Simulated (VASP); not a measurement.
# ZrH2 in VASP: notebook, part 2 of 2

VASP 6.6.1. The steps go on from the part before.

### Step 4. Single point, PBEsol (volume scaled by 1.06)

INCAR reads:

```
  ALGO = Normal
  EDIFF = 1E-6
  ENCUT = 520
  GGA = PS
  ISIF = 2
  ISMEAR = -1
  LASPH = True
  LCHARG = True
  LELF = True
  LREAL = False
  LVHAR = True
  LWAVE = False
  NBANDS = 14
  NELM = 100
  PREC = Accurate
  SIGMA = 0.05
```

KPOINTS reads:

```
k-points
0
Gamma
  10 10 10
```

POSCAR reads:

```
ZrH2
1.0
    0.0000000000      2.4564767021      2.4564767021
    2.4564767021      0.0000000000      2.4564767021
    2.4564767021      2.4564767021      0.0000000000
Zr H
1 2
Direct
    0.0000000000      0.0000000000      0.0000000000
    0.2500000000      0.2500000000      0.2500000000
    0.7500000000      0.7500000000      0.7500000000
```

Potentials or basis: VASP PAW PBE potentials, release 64 (Zr_sv, H).

Command:

```sh
cat potpaw_PBE.64/Zr_sv/POTCAR potpaw_PBE.64/H/POTCAR > POTCAR
mpirun -np 1 vasp_std > vasp.out
```

OUTCAR:

```text
EDIFF = 1E-6
   ENCUT = 520
   GGA = PS
   ISIF = 2
   ISMEAR = -1
   LASPH = True
   LREAL = False
   NELM = 100
   PREC = Accurate

 ion  position               nearest neighbor table
   1  0.000  0.000  0.000-   3 2.13   3 2.13   3 2.13   2 2.13   3 2.13   2 2.13   2 2.13   2 2.13

   2  0.250  0.250  0.250-   1 2.13   1 2.13   1 2.13   1 2.13
   3  0.750  0.750  0.750-   1 2.13   1 2.13   1 2.13   1 2.13

  LATTYP: Found a face centered cubic cell.
 ALAT       =     4.9129534042

  Lattice vectors:

 A1 = (   0.0000000000,   2.4564767021,   2.4564767021)
 A2 = (   2.4564767021,   0.0000000000,   2.4564767021)
 A3 = (   2.4564767021,   2.4564767021,   0.0000000000)

Analysis of symmetry for initial positions (statically):
=====================================================================
 Subroutine PRICEL returns:
 Original cell was already a primitive cell.

 Routine SETGRP: Setting up the symmetry group for a
 face centered cubic supercell.

 Subroutine GETGRP returns: Found 48 space group operations
[... 9 lines left out ...]

 Routine SETGRP: Setting up the symmetry group for a
 face centered cubic supercell.

 Subroutine GETGRP returns: Found 48 space group operations
[... 11 lines left out ...]
                                     Primitive cell

  volume of cell :      29.6461

  direct lattice vectors                    reciprocal lattice vectors
     0.000000000  2.456476702  2.456476702    -0.203543555  0.203543555  0.203543555
     2.456476702  0.000000000  2.456476702     0.203543555 -0.203543555  0.203543555
     2.456476702  2.456476702  0.000000000     0.203543555  0.203543555 -0.203543555

  length of vectors
     3.473982668  3.473982668  3.473982668     0.352547778  0.352547778  0.352547778

  position of ions in fractional coordinates (direct lattice)
     0.000000000  0.000000000  0.000000000
     0.250000000  0.250000000  0.250000000
     0.750000000  0.750000000  0.750000000

  ion indices of the primitive-cell ions
   primitive index   ion index
                 1           1
                 2           2
[... 96 lines left out ...]
  Thomas-Fermi vector in A             =   2.407602
   LORBIT       =      0    0 simple, 1 ext, 2 COOP (PROOUT), +10 PAW based schemes
   GGA     = PS    functional components
   LHFCALC =     F    Hartree Fock is set to
   AEXX    =    0.0000 exact exchange contribution
   IVDW    =     0    specifies the selected vdW correction
   LEPSILON=     F    determine dielectric tensor
   LRPA    =     F    only Hartree local field effects (RPA)
 non-spin polarized calculation
  energy-cutoff  :      520.00
  volume of cell :       29.65
 maximum number of plane-waves:       821
 NGX is ok and might be reduce to    28
   NGX = 13   NGY = 13   NGZ = 13

 number of electron      14.0000001 magnetization

 Free energy of the ion-electron system (eV)
  ---------------------------------------------------
  ext. energy  EPLUGINS =         0.00000000
  ---------------------------------------------------
  free energy    TOTEN  =       -17.49302159 eV

  energy without entropy =      -17.47844238  energy(sigma->0) =      -17.48573199

 E-fermi :   7.6864     XC(G=0): -11.0095

 val. band max:        7.6838740193   @ k =  -0.1000   0.1000   0.0000
 cond. band min:       7.7097750631   @ k =   0.5000   0.1000   0.0000
 fundamental gap:      0.0259010438
 Fermi energy:         7.6864360335

 k-point     1 :       0.0000    0.0000    0.0000
  band No.  band energies     occupation
      1     -41.6204      2.00000
      2     -19.4394      2.00000
      3     -19.4394      2.00000
      4     -19.4394      2.00000
      5      -1.6521      2.00000
      6       6.4595      2.00000
      7       7.3730      1.99622
      8       7.3730      1.99622
      9       7.3730      1.99622
     10       9.7664      0.00000
     11       9.7664      0.00000
     12      18.1905      0.00000
     13      19.6157      0.00000
     14      19.6157      0.00000
[... 377 lines left out ...]
      1     -41.5585      2.00000
      2     -19.8590      2.00000
      3     -19.5935      2.00000
      4     -19.5752      2.00000
      5       1.5098      2.00000
      6       2.0296      2.00000
      7       6.0117      2.00000
      8       9.3996      0.00000
      9       9.8812      0.00000
     10      10.9775      0.00000
     11      14.8077      0.00000
     12      15.6885      0.00000
     13      16.4787      0.00000
     14      16.4892      0.00000

 [... further k-points ...]
[... 5 lines left out ...]
  --------------------------------------------------------------------------------------
  -------------------------------------------------------------------------------------
  Total       -2.0384578     -2.0384578     -2.0384578     -0.0000000      0.0000000      0.0000000
  in kB     -110.1651847   -110.1651847   -110.1651847     -0.0000000      0.0000000      0.0000000
  external PRESSURE =    -110.1651847 kB  Pullay stress =       0.0000000 kB

 VOLUME and BASIS-vectors are now :
 -----------------------------------------------------------------------------
  energy-cutoff  :      520.00
  volume of cell :       29.65
      direct lattice vectors                 reciprocal lattice vectors
     0.000000000  2.456476702  2.456476702    -0.203543555  0.203543555  0.203543555
     2.456476702  0.000000000  2.456476702     0.203543555 -0.203543555  0.203543555
     2.456476702  2.456476702  0.000000000     0.203543555  0.203543555 -0.203543555

 POSITION                                       TOTAL-FORCE (eV/Angst)
 -----------------------------------------------------------------------------------
      0.00000      0.00000      0.00000         0.000000     -0.000000      0.000000
      1.22824      1.22824      1.22824        -0.000000     -0.000000      0.000000
      3.68472      3.68472      3.68472         0.000000      0.000000     -0.000000
 -----------------------------------------------------------------------------------
    total drift:                               -0.000000     -0.000000      0.000000

  FREE ENERGIE OF THE ION-ELECTRON SYSTEM (eV)
  ---------------------------------------------------
  free  energy   TOTEN  =       -17.4930215893 eV

  energy  without entropy=      -17.4784423834  energy(sigma->0) =      -17.48573199
```

OSZICAR:

```text
N       E                     dE             d eps       ncg     rms          rms(c)
DAV:   1     0.877498096126E+02    0.87750E+02   -0.75399E+03  1316   0.978E+02
DAV:   2    -0.155884249781E+02   -0.10334E+03   -0.99742E+02  1652   0.265E+02
DAV:   3    -0.188816403357E+02   -0.32932E+01   -0.32675E+01  2078   0.397E+01
DAV:   4    -0.189137898848E+02   -0.32150E-01   -0.32121E-01  1432   0.389E+00
DAV:   5    -0.189142740584E+02   -0.48417E-03   -0.48417E-03  1954   0.342E-01    0.154E+01
DAV:   6    -0.176931803090E+02    0.12211E+01   -0.98720E-01  1400   0.930E+00    0.560E+00
DAV:   7    -0.174914886948E+02    0.20169E+00   -0.46944E-01  1640   0.545E+00    0.760E-01
DAV:   8    -0.174930685858E+02   -0.15799E-02   -0.43043E-02  1632   0.178E+00    0.490E-01
DAV:   9    -0.174931589035E+02   -0.90318E-04   -0.17787E-03  1632   0.411E-01    0.638E-02
DAV:  10    -0.174930211732E+02    0.13773E-03   -0.14050E-04  1490   0.107E-01    0.352E-02
DAV:  11    -0.174930216432E+02   -0.46993E-06   -0.17398E-05  1658   0.388E-02    0.295E-03
DAV:  12    -0.174930215893E+02    0.53874E-07   -0.81216E-07  1080   0.640E-03
   1 F= -.17493022E+02 E0= -.17485732E+02  d E =-.145792E-01
```

stdout:

```text
POSCAR found type information on POSCAR ZrH
 POSCAR found :  2 types and       3 ions
 scaLAPACK will be used
 -----------------------------------------------------------------------------
|                                                                             |
|                                                                             |
|     You enforced a specific xc type in the INCAR file but a different       |
|     I HOPE YOU KNOW WHAT YOU ARE DOING!                                     |
|                                                                             |
 -----------------------------------------------------------------------------

 LDA part: xc-table for (Slater+PW92), standard interpolation
 POSCAR, INCAR and KPOINTS ok, starting setup
 FFT: planning ... GRIDC
 FFT: planning ... GRID_SOFT
 FFT: planning ... GRID
 WAVECAR not read
 entering main loop
```

Run time: 25 s. Hardware: 1 thread of Intel Xeon Platinum 8175M at 2.50GHz (Skylake/Cascade Lake), shared host; peak memory 0.16 GiB.

Results:

```
Free energy            : -17.4930 eV
Pressure               : -11.0 GPa
Band gap on the k mesh : zero (band 7 reaches 8.13 eV, above the bottom of band 8 at 7.37 eV)
```

Levels at points of the mesh, in eV from the Fermi level:
```tsv
k point	band 4	band 5	band 6	band 7	band 8	band 9	band 10	band 11
(0.00, 0.00, 0.00)	-27.13	-9.34	-1.23	-0.31	-0.31	-0.31	2.08	2.08
(0.50, 0.00, 0.00)	-27.19	-7.12	-4.46	-0.19	-0.19	3.32	3.32	4.58
(0.50, 0.50, 0.00)	-27.30	-6.21	-4.57	-3.15	3.48	3.53	3.53	6.29
```

Caveat: the PAW data sets were made with another functional, which shifts forces and pressure a little.

### Step 5. Single point, PBEsol (atoms moved at random)

INCAR reads:

```
PREC = Accurate ; ENCUT = 520
EDIFF = 1E-6 ; ISMEAR = -1
SIGMA = 0.05 ; LREAL = F
LASPH = T ; NELM = 100
ALGO = Normal ; ISIF = 2
LWAVE = F ; LCHARG = F
GGA = PS ; NBANDS = 14
```

KPOINTS reads:

```
Automatic mesh
0
Gamma
  10 10 10
```

POSCAR reads:

```
ZrH2
1.0
    0.0000000000      2.4092250000      2.4092250000
    2.4092250000      0.0000000000      2.4092250000
    2.4092250000      2.4092250000      0.0000000000
Zr H
1 2
Direct
    0.0090770000     -0.0109420000     -0.0061940000
    0.2495050000      0.2550630000      0.2503180000
    0.7577470000      0.7495650000      0.7326900000
```

Command:

```sh
cat potpaw_PBE.64/Zr_sv/POTCAR potpaw_PBE.64/H/POTCAR > POTCAR
mpirun -np 1 vasp_std > vasp.out
```

Wall time 5.3 min (1 thread of AMD EPYC 7R13, shared host); peak memory 0.29 GiB.

The run converged. Its results:

* Free energy: -17.5640 eV
* Pressure: -4.5 GPa
* Largest force: 0.298 eV/Å
* Band gap on the k mesh: zero (band 7 reaches 8.71 eV, above the bottom of band 8 at 7.94 eV)

Forces in eV/Å, atoms in the order of the input:
```
Zr   0.199 -0.159  0.155
H   -0.248  0.027 -0.062
H    0.049  0.132 -0.093
```

Stress tensor (GPa, compression positive):
```
-4.48  0.10 -0.38
 0.10 -4.47 -1.22
-0.38 -1.22 -4.47
```

Levels at points of the mesh, in eV from the Fermi level:
```tsv
k point	band 3	band 4	band 5	band 6	band 7	band 8	band 9	band 10	band 11	band 12
(0.00, 0.00, 0.00)	-26.95	-26.95	-9.58	-1.32	-0.34	-0.32	-0.25	2.25	2.25	10.86
(0.50, 0.00, 0.00)	-27.03	-27.03	-7.41	-4.39	-0.23	-0.20	3.59	3.61	4.59	6.41
(0.00, 0.50, 0.00)	-27.03	-27.03	-7.35	-4.45	-0.22	-0.19	3.59	3.61	4.69	6.41
(0.00, 0.00, 0.50)	-27.03	-27.03	-7.30	-4.52	-0.20	-0.18	3.59	3.61	4.81	6.39
(0.50, 0.50, 0.50)	-27.03	-27.03	-7.44	-4.36	-0.23	-0.21	3.59	3.61	4.53	6.41
(0.50, 0.50, 0.00)	-27.16	-27.16	-6.49	-4.53	-3.35	3.78	3.83	3.84	6.59	6.62
(0.00, 0.50, 0.50)	-27.16	-27.16	-6.50	-4.53	-3.34	3.78	3.82	3.86	6.60	6.62
(0.50, 0.00, 0.50)	-27.16	-27.16	-6.49	-4.53	-3.35	3.78	3.83	3.84	6.59	6.63
```

Caveat: the cell differs from its parent crystal (atoms moved at random); the PAW data sets were made with another functional, which shifts forces and pressure a little.

### Step 6. Summary

```tsv
cell	gap on the mesh (eV)	pressure (GPa)
a = 3.474 Å, angles 60.0°, 3 atoms	none	-11.0
a = 3.338 Å, angles 60.0°, 3 atoms	none	4.1
a = 3.407 Å, angles 60.0°, 3 atoms	none	-4.5
```

Alike in all rows: task single point; level PBEsol; potentials or basis VASP PAW PBE potentials, release 64 (Zr_sv, H); no spin polarisation; k mesh 10 × 10 × 10; cutoff (eV) 520; smearing fermi-dirac 0.05 eV.

Caveats: the PAW data sets were made with another functional, which shifts forces and pressure a little.

Total energies depend on the potentials used, so only differences within one code and one set of settings carry meaning.
